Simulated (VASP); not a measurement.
Here is a VASP 6.6.1 calculation.

INCAR

```
SYSTEM = SiRu
ALGO     = Normal         ! electronic algorithm
EDIFF    = 1E-6           ! SCF threshold, eV
ENCUT    = 500            ! plane-wave cutoff, eV
GGA_COMPAT= .FALSE.      
ISIF     = 2              ! what is computed and relaxed
ISMEAR   = 0              ! smearing method
LASPH    = .TRUE.         ! aspherical terms in the spheres
LCHARG   = .FALSE.        ! write CHGCAR
LREAL    = .FALSE.        ! projectors in reciprocal space
LWAVE    = .FALSE.        ! write WAVECAR
NBANDS   = 16             ! bands
NELM     = 120            ! most SCF steps
PREC     = Accurate       ! precision mode
SIGMA    = 0.1            ! smearing width, eV
```

Contents of KPOINTS:

```
k-points
0
G
  6 6 6
  0 0 0
```

POSCAR

```
SiRu
1.0
    2.9161240700      0.0000000000      0.0000000000
    0.0000000000      2.9161240700      0.0000000000
    0.0000000000      0.0000000000      2.9161240700
Si Ru
1 1
Direct
    0.5000000000      0.5000000000      0.5000000000
    0.0000000000      0.0000000000      0.0000000000
```

Potentials or basis: VASP PAW LDA potentials, release 64 (Si, Ru_pv).

Run with:

```console
$ cat potpaw_LDA.64/Si/POTCAR potpaw_LDA.64/Ru_pv/POTCAR > POTCAR
$ mpirun -np 1 vasp_std > vasp.out
```

(1) Estimate the pressure.

(2) Estimate the band gap on the k mesh.

Answers

(1) -5.2 GPa.

(2) zero (band 9 reaches 14.08 eV, above the bottom of band 10 at 13.83 eV).

Run time: the LDA single point behind this (2 atoms in its input) took 9.8 s of wall time on one MPI rank of AMD EPYC 7R43 (Zen 3). The host was shared with other jobs, which can slow a run.
